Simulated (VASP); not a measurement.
# Li (Im-3m) in VASP: further runs

Runs on Li. Level: PBEsol. Tasks: single point, relaxation of cell and atoms.

Everything below comes from runs of VASP 6.6.1. Logs are shortened: lines on timing, memory, paths and dates and some standing lists are left out, and cuts for length are marked.

## (1) The cell of the first run

The structure is cubic, space group Im-3m (No. 229). The conventional cell has a = 3.439 Å, b = 3.439 Å, c = 3.439 Å, α = 90.00°, β = 90.00°, γ = 90.00°. Within 3.9 Å of Li (site symmetry m-3m) lie 14 Li at 2.98 to 3.44 Å.

## (2) Single point, PBEsol

Contents of INCAR:

```
SYSTEM = Li
ALGO = Normal
EDIFF = 1E-6
ENCUT = 750
GGA = PS
GGA_COMPAT = .False.
ISIF = 2
ISMEAR = -1
LASPH = .True.
LCHARG = .False.
LREAL = .False.
LWAVE = .False.
NBANDS = 10
NELM = 120
PREC = Accurate
SIGMA = 0.05
```

Contents of KPOINTS:

```
k-points
0
Gamma
  7 7 7
  0 0 0
```

Contents of POSCAR:

```
Li
1.0
    3.4389331639      0.0000000000      0.0000000000
    0.0000000000      3.4389331639      0.0000000000
    0.0000000000      0.0000000000      3.4389331639
Li
2
Direct
    0.0000000000      0.0000000000      0.0000000000
    0.5000000000      0.5000000000      0.5000000000
```

Potentials or basis: VASP PAW PBE potentials, release 64 (Li_sv).

Command:

```console
> cat potpaw_PBE.64/Li_sv/POTCAR > POTCAR
> mpirun -np 1 vasp_std > vasp.out
```

OUTCAR:

```text
SYSTEM = Li
   EDIFF = 1E-6
   ENCUT = 750
   GGA = PS
   ISIF = 2
   ISMEAR = -1
   LASPH = .True.
   LREAL = .False.
   NELM = 120
   PREC = Accurate

 ion  position               nearest neighbor table
   1  0.000  0.000  0.000-
   2  0.500  0.500  0.500-

  LATTYP: Found a simple cubic cell.
 ALAT       =     3.4389331639

  Lattice vectors:

 A1 = (   3.4389331639,   0.0000000000,   0.0000000000)
 A2 = (   0.0000000000,   3.4389331639,   0.0000000000)
 A3 = (   0.0000000000,   0.0000000000,   3.4389331639)

Analysis of symmetry for initial positions (statically):
=====================================================================
 Subroutine PRICEL returns following result:

  LATTYP: Found a body centered cubic cell.
 ALAT       =     3.4389331639

  Lattice vectors:

 A1 = (   1.7194665819,   1.7194665820,  -1.7194665819)
 A2 = (  -1.7194665819,   1.7194665819,   1.7194665819)
 A3 = (   1.7194665819,  -1.7194665819,   1.7194665820)

   2 primitive cells build up your supercell.

 Routine SETGRP: Setting up the symmetry group for a
 simple cubic supercell.

 Subroutine GETGRP returns: Found 48 space group operations
 (whereof 48 operations were pure point group operations)
 out of a pool of 48 trial point group operations.

The static configuration has the point symmetry O_h .

Analysis of symmetry for dynamics (positions and initial velocities):
=====================================================================
 Subroutine PRICEL returns following result:

  LATTYP: Found a body centered cubic cell.
 ALAT       =     3.4389331639

  Lattice vectors:

 A1 = (   1.7194665819,   1.7194665820,  -1.7194665819)
 A2 = (  -1.7194665819,   1.7194665819,   1.7194665819)
 A3 = (   1.7194665819,  -1.7194665819,   1.7194665820)

   2 primitive cells build up your supercell.

 Routine SETGRP: Setting up the symmetry group for a
 simple cubic supercell.

 Subroutine GETGRP returns: Found 48 space group operations
 (whereof 48 operations were pure point group operations)
 out of a pool of 48 trial point group operations.

The dynamic configuration has the point symmetry O_h .

 Subroutine INISYM returns: Found 48 space group operations
 (whereof 48 operations are pure point group operations),
 and found     2 'primitive' translations

----------------------------------------------------------------------------------------

                                     Primitive cell

  volume of cell :      20.3349

  direct lattice vectors                    reciprocal lattice vectors
     1.719466582  1.719466582 -1.719466582     0.290787856  0.290787856  0.000000000
    -1.719466582  1.719466582  1.719466582    -0.000000000  0.290787856  0.290787856
     1.719466582 -1.719466582  1.719466582     0.290787856  0.000000000  0.290787856

  length of vectors
     2.978203482  2.978203482  2.978203482     0.411236129  0.411236129  0.411236129

  position of ions in fractional coordinates (direct lattice)
     0.000000000  0.000000000  0.000000000

  ion indices of the primitive-cell ions
   primitive index   ion index
                 1           1

----------------------------------------------------------------------------------------

 KPOINTS: k-points

Automatic generation of k-mesh.
 Grid dimensions read from file:
 generate k-points for:    7    7    7

 Generating k-lattice:

  Cartesian coordinates                     Fractional coordinates (reciprocal lattice)
     0.041541122  0.000000000  0.000000000     0.142857143  0.000000000  0.000000000
     0.000000000  0.041541122  0.000000000     0.000000000  0.142857143  0.000000000
     0.000000000  0.000000000  0.041541122     0.000000000  0.000000000  0.142857143

  Length of vectors
     0.041541122  0.041541122  0.041541122

  Shift w.r.t. Gamma in fractional coordinates (k-lattice)
     0.000000000  0.000000000  0.000000000

 Subroutine IBZKPT returns following result:
 ===========================================

 Found     20 irreducible k-points:

 Following reciprocal coordinates:
            Coordinates               Weight
  0.000000  0.000000  0.000000      1.000000
  0.142857  0.000000  0.000000      6.000000
  0.285714  0.000000  0.000000      6.000000
  0.428571  0.000000  0.000000      6.000000
  0.142857  0.142857  0.000000     12.000000
  0.285714  0.142857  0.000000     24.000000
[... 12 lines left out ...]
  0.428571  0.428571  0.285714     24.000000
  0.428571  0.428571  0.428571      8.000000
   k-points           NKPTS =     20   k-points in BZ     NKDIM =     20   number of bands    NBANDS=     10
   number of dos      NEDOS =    301   number of ions     NIONS =      2
   total plane-waves  NPLWV =  32768
   dimension x,y,z NGX =    32 NGY =   32 NGZ =   32
   dimension x,y,z NGXF=    64 NGYF=   64 NGZF=   64
   ions per type =               2
   NGX,Y,Z   is equivalent  to a cutoff of  15.47, 15.47, 15.47 a.u.
   NGXF,Y,Z  is equivalent  to a cutoff of  30.94, 30.94, 30.94 a.u.
 SYSTEM =  Li
   PREC   = accura    normal or accurate (medium, high low for compatibility)
   ISTART =      0    job   : 0-new  1-cont  2-samecut
   ICHARG =      2    charge: 1-file 2-atom 10-const
   ISPIN  =      1    spin polarized calculation?
   LNONCOLLINEAR =      F non collinear calculations
   LSORBIT =      F    spin-orbit coupling
   LASPH  =      T    aspherical Exc in radial PAW
   ENCUT  =  750.0 eV  55.12 Ry    7.42 a.u.   7.68  7.68  7.68*2*pi/ulx,y,z
   NELM   =    120;   NELMIN=  2; NELMDL= -5     # of ELM steps
   EDIFF  = 0.1E-05   stopping-criterion for ELM
   LREAL  =      F    real-space projection
   EDIFFG = 0.1E-04   stopping-criterion for IOM
   NSW    =      0    number of steps for IOM
   IBRION =     -1    ionic relax: 0-MD 1-quasi-New 2-CG
   NFREE  =      0    steps in history (QN), initial steepest desc. (CG)
   ISIF   =      2    stress and relaxation
   ISYM   =      2    0-nonsym 1-usesym 2-fastsym
   POTIM  = 0.5000    time-step for ionic-motion
   TEBEG  =    0.0;   TEEND  =   0.0 temperature during run
   PSTRESS=    0.0 pullay stress
   NELECT =       6.0000    total number of electrons
   NUPDOWN=      -1.0000    fix difference up-down
   EMIN   =  10.00;   EMAX   =-10.00  energy-range for DOS
   EFERMI =   0.00;   METHOD = LEGACY
   ISMEAR =    -1;   SIGMA  =   0.05  broadening in eV -4-tet -1-fermi 0-gaus
   EFERMI_NEDOS =   21; number of points for ismear=-14 and -15
   IALGO  =     38    algorithm
   IMIX   =      4    mixing-type and parameters
     AMIX     =   0.40;   BMIX     =  1.00
     AMIX_MAG =   1.60;   BMIX_MAG =  1.00
  volume/ion in A,a.u.               =      20.33       137.23
  Fermi-wavevector in a.u.,A,eV,Ry     =   0.865037  1.634684 10.181098  0.748290
  Thomas-Fermi vector in A             =   1.983222
   LORBIT       =      0    0 simple, 1 ext, 2 COOP (PROOUT), +10 PAW based schemes
   GGA     = PS    functional components
   LHFCALC =     F    Hartree Fock is set to
   AEXX    =    0.0000 exact exchange contribution
   IVDW    =     0    specifies the selected vdW correction
   LEPSILON=     F    determine dielectric tensor
   LRPA    =     F    only Hartree local field effects (RPA)
 non-spin polarized calculation
  energy-cutoff  :      750.00
  volume of cell :       40.67
 maximum number of plane-waves:      1916
 NGX is ok and might be reduce to    32

 number of electron       6.0000007 magnetization

 Free energy of the ion-electron system (eV)
  ---------------------------------------------------
  ext. energy  EPLUGINS =         0.00000000
  ---------------------------------------------------
  free energy    TOTEN  =        -3.92056357 eV

  energy without entropy =       -3.90926975  energy(sigma->0) =       -3.91491666

 E-fermi :   0.5776     XC(G=0):  -7.0100

 val. band max:        0.5683619344   @ k =   0.4286   0.4286   0.1429
 cond. band min:       0.8040889089   @ k =   0.4286   0.2857   0.0000
 fundamental gap:      0.2357269745
 Fermi energy:         0.5776034215

 k-point     1 :       0.0000    0.0000    0.0000
  band No.  band energies     occupation
      1     -45.2896      2.00000
      2     -45.2555      2.00000
      3      -2.9455      2.00000
      4       6.1313      0.00000
      5       6.1313      0.00000
      6       6.1313      0.00000
      7       8.3685      0.00000
      8       8.3685      0.00000
      9      14.6265      0.00000
     10      15.2161      0.00000

 k-point     2 :       0.1429    0.0000    0.0000
  band No.  band energies     occupation
      1     -45.2876      2.00000
      2     -45.2569      2.00000
      3      -2.7519      2.00000
      4       4.2768      0.00000
      5       6.3805      0.00000
      6       6.3805      0.00000
      7       8.6279      0.00000
      8      10.5420      0.00000
      9      14.1988      0.00000
     10      14.1990      0.00000

 k-point     3 :       0.2857    0.0000    0.0000
  band No.  band energies     occupation
      1     -45.2822      2.00000
      2     -45.2610      2.00000
      3      -2.1676      2.00000
      4       2.0534      0.00000
      5       7.1253      0.00000
      6       7.1253      0.00000
      7       9.4060      0.00000
      8      12.1005      0.00000
      9      12.1005      0.00000
     10      12.7461      0.00000

 k-point     4 :       0.4286    0.0000    0.0000
  band No.  band energies     occupation
      1     -45.2748      2.00000
      2     -45.2673      2.00000
      3      -1.1808      2.00000
      4       0.2228      1.99834
      5       8.3553      0.00000
      6       8.3553      0.00000
      7      10.0421      0.00000
      8      10.0421      0.00000
      9      10.7027      0.00000
     10      12.5180      0.00000

 k-point     5 :       0.1429    0.1429    0.0000
  band No.  band energies     occupation
      1     -45.2858      2.00000
      2     -45.2582      2.00000
      3      -2.5588      2.00000
      4       3.9861      0.00000
      5       5.1938      0.00000
      6       6.6287      0.00000
      7       9.9743      0.00000
      8      11.5341      0.00000
      9      12.7049      0.00000
     10      13.7813      0.00000

 k-point     6 :       0.2857    0.1429    0.0000
  band No.  band energies     occupation
      1     -45.2809      2.00000
      2     -45.2617      2.00000
      3      -1.9766      2.00000
      4       2.1602      0.00000
      5       5.5791      0.00000
      6       7.3696      0.00000
      7      10.4481      0.00000
      8      10.9466      0.00000
      9      12.1917      0.00000
     10      13.4210      0.00000
[... 131 lines left out ...]
 k-point    17 :       0.2857    0.2857    0.2857
  band No.  band energies     occupation
      1     -45.2738      2.00000
      2     -45.2655      2.00000
      3      -0.6246      2.00000
      4       3.0230      0.00000
      5       3.0230      0.00000
      6       6.7696      0.00000
      7       8.3350      0.00000
      8       8.3350      0.00000
      9      10.4178      0.00000
     10      12.5198      0.00000

 k-point    18 :       0.4286    0.2857    0.2857
  band No.  band energies     occupation
      1     -45.2706      2.00000
      2     -45.2676      2.00000
      3       0.3300      1.98597
      4       1.6050      0.00000
      5       4.2970      0.00000
      6       6.0729      0.00000
      7       7.1362      0.00000
      8       7.8517      0.00000
      9      10.4282      0.00000
     10      11.2916      0.00000

 k-point    19 :       0.4286    0.4286    0.2857
  band No.  band energies     occupation
      1     -45.2691      2.00000
      2     -45.2680      2.00000
      3       1.2289      0.00000
      4       2.0133      0.00000
      5       3.8021      0.00000
      6       4.8184      0.00000
      7       7.0750      0.00000
      8       7.3499      0.00000
      9       9.7245      0.00000
     10      10.1217      0.00000

 k-point    20 :       0.4286    0.4286    0.4286
  band No.  band energies     occupation
      1     -45.2682      2.00000
      2     -45.2678      2.00000
      3       2.2415      0.00000
      4       3.2908      0.00000
      5       3.2908      0.00000
      6       5.0734      0.00000
      7       5.0734      0.00000
      8       5.6536      0.00000
      9       9.2162      0.00000
     10       9.3360      0.00000

------------------------ aborting loop because EDIFF is reached ----------------------------------------

  FORCE on cell =-STRESS in cart. coord.  units (eV):
  Direction    XX          YY          ZZ          XY          YZ          ZX
  --------------------------------------------------------------------------------------
  -------------------------------------------------------------------------------------
  Total       -0.0279793     -0.0279793     -0.0279793     -0.0000000     -0.0000000      0.0000000
  in kB       -1.1022411     -1.1022411     -1.1022411     -0.0000000     -0.0000000      0.0000000
  external PRESSURE =      -1.1022411 kB  Pullay stress =       0.0000000 kB

 VOLUME and BASIS-vectors are now :
 -----------------------------------------------------------------------------
  energy-cutoff  :      750.00
  volume of cell :       40.67
      direct lattice vectors                 reciprocal lattice vectors
     3.438933164  0.000000000  0.000000000     0.290787856  0.000000000  0.000000000
     0.000000000  3.438933164  0.000000000     0.000000000  0.290787856  0.000000000
     0.000000000  0.000000000  3.438933164     0.000000000  0.000000000  0.290787856

 POSITION                                       TOTAL-FORCE (eV/Angst)
 -----------------------------------------------------------------------------------
      0.00000      0.00000      0.00000        -0.000000     -0.000000     -0.000000
      1.71947      1.71947      1.71947         0.000000      0.000000      0.000000
 -----------------------------------------------------------------------------------
    total drift:                                0.000000      0.000000     -0.000000

  FREE ENERGIE OF THE ION-ELECTRON SYSTEM (eV)
  ---------------------------------------------------
  free  energy   TOTEN  =        -3.9205635722 eV

  energy  without entropy=       -3.9092697460  energy(sigma->0) =       -3.91491666
```

Run time: 7.6 s. Hardware: 1 thread of Intel Xeon 8481C, shared host; peak memory 0.16 GiB.

Results:

```
Free energy            : -3.9206 eV
Pressure               : -0.1 GPa
Band gap on the k mesh : zero (bands 3 and 4 overlap by 2.02 eV)
```

Levels at points of the mesh, in eV from the Fermi level:
| k point | band 1 | band 2 | band 3 | band 4 | band 5 | band 6 | band 7 |
| --- | --- | --- | --- | --- | --- | --- | --- |
| (0.00, 0.00, 0.00) | -45.87 | -45.83 | -3.52 | 5.55 | 5.55 | 5.55 | 7.79 |

Caveat: the PAW data sets were made with another functional, which shifts forces and pressure a little.

(Continued in part 2 of 2.)

The gap in the log of VASP goes by the Fermi energy; the results here count the filled bands.